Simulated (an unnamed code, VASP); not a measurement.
## GaN: VASP beside the unnamed code

The input INCAR:

```
  PREC = Accurate
  ENCUT = 520
  EDIFF = 1E-7
  ISMEAR = -1
  SIGMA = 0.02
  LREAL = False
  LASPH = True
  NELM = 60
  ALGO = Normal
  ISIF = 2
  LWAVE = False
  LCHARG = False
  LDIPOL = True
  IDIPOL = 3
  DIPOL = 0.5 0.5 0.500
  GGA = PE
  IBRION = 2
  NSW = 60
  EDIFFG = -0.01
  KPAR = 2
```

Contents of KPOINTS:

```
regular mesh
0
Gamma
  8 6 1
```

POSCAR

```
GaN
1.0
    3.2162655419      0.0000000000      0.0000000000
    0.0000000000      4.5484863495      0.0000000000
    0.0000000000      0.0000000000     19.2163000000
Ga N
3 3
Direct
    0.2500000000      0.1250000000      0.4163141307
    0.7500000000      0.6250000000      0.5000000000
    0.2500000000      0.1250000000      0.5836858693
    0.7500000000      0.8750000000      0.4163141307
    0.2500000000      0.3750000000      0.5000000000
    0.7500000000      0.8750000000      0.5836858693
```

Input for the unnamed code:

```yaml
crystal:
  lattice:
    - [3.2162655419, 0.0, 0.0]
    - [0.0, 4.5484863495, 0.0]
    - [0.0, 0.0, 19.2163]
  atoms:
    - { symbol: Ga, position: [0.25, 0.125, 0.4163141307] }
    - { symbol: "N", position: [0.75, 0.875, 0.4163141307] }
    - { symbol: Ga, position: [0.75, 0.625, 0.5] }
    - { symbol: "N", position: [0.25, 0.375, 0.5] }
    - { symbol: Ga, position: [0.25, 0.125, 0.5836858693] }
    - { symbol: "N", position: [0.75, 0.875, 0.5836858693] }
kpoints:
  mp_grid: { grid: [8, 6, 1] }
scf:
  occupations: { method: fermi_dirac, width: 0.02 }
hamiltonian:
  xc: pbe
  pseudopotentials: { kind: paw }
output:
  forces: true
  stress: true
  eigenvalues: true
relax:
  f_tol: 0.01
  max_steps: 40
efield:
  axis: 3
  amplitude: 0
  dipole_correction: true
```

Alike in both runs: task relaxation of the atoms; functional PBE; k mesh 8 × 6 × 1; occupations fermi-dirac, width 0.02 eV; no spin polarisation.

|  | VASP | unnamed code |
| --- | --- | --- |
| version | VASP 6.6.1 | unnamed code |
| potentials or method | VASP PAW PBE potentials, release 64 (Ga_d, N) | PAW with the unnamed code's default frozen-core files, scalar-relativistic |
| plane-wave cutoff (eV) | 520 | 420 |
| valence electrons in the cell | 54 | 54 |

```csv
,VASP,unnamed code,unnamed code less VASP
"gap on the k mesh at the Fermi level, each at its own relaxed structure (eV)",1.21,1.21,+0.005
```

The unnamed code's warnings: stress scf threshold loose.

Run times:

- unnamed code: 30 s of wall time on 2 threads of an Intel Xeon 6975P-C (Granite Rapids), started by `dft run input.yaml --threads 2 --pin off --max-ram 4096MiB --backend cpu --events-out ev --progress --plain --runs-dir out`.

Each run was timed once on a shared host, so it is rough. The unnamed code's time covers its whole relaxation, of 7 steps. The unnamed code was a development build. These times show the scale of the cost.
